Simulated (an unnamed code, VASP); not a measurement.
**Two plane-wave programs on Ta2Si**

```
Ta Si
1.0
     4.30696    0.00000    0.00000
     0.00000    4.30696    0.00000
     0.00000    0.00000    5.72466
Ta Si
4 2
Direct
  0.50000 0.50000 0.54962
  0.50000 0.00000 0.09353
  0.00000 0.50000 0.09353
  0.50000 0.50000 0.14544
  0.50000 0.00000 0.69843
  0.00000 0.50000 0.69843
```

Alike in both runs: task single point; functional PBE; k mesh 4 × 4 × 4; occupations gaussian, width 0.1 eV; no spin polarisation.

```csv
,VASP,unnamed code
version,VASP 6.6.1,unnamed code
potentials or method,"VASP PAW PBE potentials, release 64 (Ta_pv, Si), cutoff 520 eV","scalar-relativistic, plane waves, PAW"
valence electrons in the cell,52,60
```

```csv
,VASP,unnamed code,unnamed code less VASP
gap on the k mesh at the Fermi level (eV),none,none,-
rms of the force components (eV/Å),2.023,2.014,-0.0091
```

Atom by atom the forces differ by 0.024 eV/Å (rms over components). A gap of «none» marks a metal or a gap that the smearing closes. VASP's potentials hold 52 valence electrons a cell and the unnamed code's 60, so a difference there can come from the potentials and not from the codes.

The k mesh is coarse, so the values compare programs but aren't converged. Neither program's run includes spin-orbit coupling.

How long it took:

|  | VASP | unnamed code |
| --- | --- | --- |
| wall time | not given | 11 s |
| run on | 1 core | 1 thread |
| processor | AMD EPYC 7R13 | Intel Xeon at 2.5 GHz (Skylake/Cascade Lake) |
| launch command | `mpirun -np 1 vasp_std > vasp.out` | `dft run input.yaml --threads 1 --pin off --max-ram 2560MiB --backend cpu --events-out ev --progress --plain --runs-dir out` |

Each run was timed once on a shared host, so it is rough. A time includes anything else that the run computed. The unnamed code was a development build.
